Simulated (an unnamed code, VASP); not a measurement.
Two plane-wave programs on Na3Zn2N

Contents of INCAR:

```
SYSTEM = Na3Zn2N
PREC     = Accurate       ! precision mode
ENCUT    = 520            ! plane-wave cutoff, eV
EDIFF    = 1E-6           ! SCF threshold, eV
ISMEAR   = 0              ! smearing method
SIGMA    = 0.1            ! smearing width, eV
LREAL    = .False.        ! projectors in reciprocal space
LASPH    = .True.         ! aspherical terms in the spheres
NELM     = 150            ! most SCF steps
ALGO     = Normal         ! electronic algorithm
ISIF     = 2              ! what is computed and relaxed
LWAVE    = .False.        ! write WAVECAR
LCHARG   = .False.        ! write CHGCAR
ISPIN    = 2              ! spin polarisation
MAGMOM   = 0 0 0 0 0 1    ! initial moments
LORBIT   = 11             ! projections on sites
GGA      = PE             ! functional
NBANDS   = 38             ! bands
```

File KPOINTS:

```
Automatic mesh
0
Gamma
  6 6 4
  0 0 0
```

The input POSCAR:

```
Na3Zn2N
1.0
    4.1697889400      0.0000000000      0.0000000000
   -2.0848944700      3.6111431500      0.0000000000
    0.0000000000      0.0000000000      7.1521727600
Na Zn N
3 2 1
Direct
    0.0000000000      0.0000000000      0.5000000000
    0.3333333300      0.6666666700      0.0000000000
    0.6666666700      0.3333333300      0.0000000000
    0.0000000000      0.0000000000      0.7887114500
    0.0000000000      0.0000000000      0.2112885500
    0.0000000000      0.0000000000      0.0000000000
```

Input for the unnamed code:

```yaml
crystal:
  lattice:
    - [4.16978894, 0.0, 0.0]
    - [-2.08489447, 3.61114315, 0.0]
    - [0.0, 0.0, 7.15217276]
  atoms:
    - { symbol: Na, position: [0.0, 0.0, 0.5] }
    - { symbol: Na, position: [0.33333333, 0.66666667, 0.0] }
    - { symbol: Na, position: [0.66666667, 0.33333333, 0.0] }
    - { symbol: Zn, position: [0.0, 0.0, 0.78871145] }
    - { symbol: Zn, position: [0.0, 0.0, 0.21128855] }
    - { symbol: "N", position: [0.0, 0.0, 0.0], spin: 1.0 }
basis:
  ecutwfc: 420
kpoints:
  mp_grid: { grid: [6, 6, 4] }
hamiltonian:
  xc: pbe
scf:
  occupations: { method: gaussian, width: 0.1 }
  lower_state_search: "off"
output:
  forces: true
  stress: true
  eigenvalues: true
  populations: true
magnetization:
  spin_polarized: true
```

Alike in both runs: task single point; functional PBE; k mesh 6 × 6 × 4; occupations gaussian, width 0.1 eV; collinear spin.

|  | VASP | unnamed code |
| --- | --- | --- |
| version | VASP 6.6.1 | unnamed code |
| potentials or method | VASP PAW PBE potentials, release 64 (Na_pv, Zn, N) | scalar-relativistic, plane waves, PAW |
| plane-wave cutoff (eV) | 520 | 420 |
| valence electrons in the cell | 50 | 56 |

The unnamed code gave:

* gap on the k mesh at the Fermi level (eV): none
* rms of the force components (eV/Å): 3.585
* net moment per atom (μB): 0.00

What did VASP give for the same quantities?

gap on the k mesh at the Fermi level (eV): none; rms of the force components (eV/Å): 3.701; net moment per atom (μB): 0.00.

Atom by atom the forces differ by 0.116 eV/Å (rms over components). A gap of «none» marks a metal or a gap that the smearing closes. The functional is the same, so the differences come from potentials, cutoffs and numerics. VASP's potentials hold 50 valence electrons a cell and the unnamed code's 56, so a difference there can come from the potentials and not from the codes. The unnamed code's warnings: seeded moment not kept.

Time and hardware:

|  | unnamed code | VASP |
| --- | --- | --- |
| wall time | 21 s | not given |
| run on | 1 thread | 1 core |
| processor | Arm Neoverse V1 | virtual AMD Turin |
| launch command | `dft run input.yaml --threads 1 --pin off --max-ram 2560MiB --backend cpu --events-out ev --progress --plain --runs-dir out` | `mpirun -np 1 vasp_std > vasp.out` |

Each run was timed once on a shared host, so it is rough. A time includes anything else that the run computed. The unnamed code was a development build.
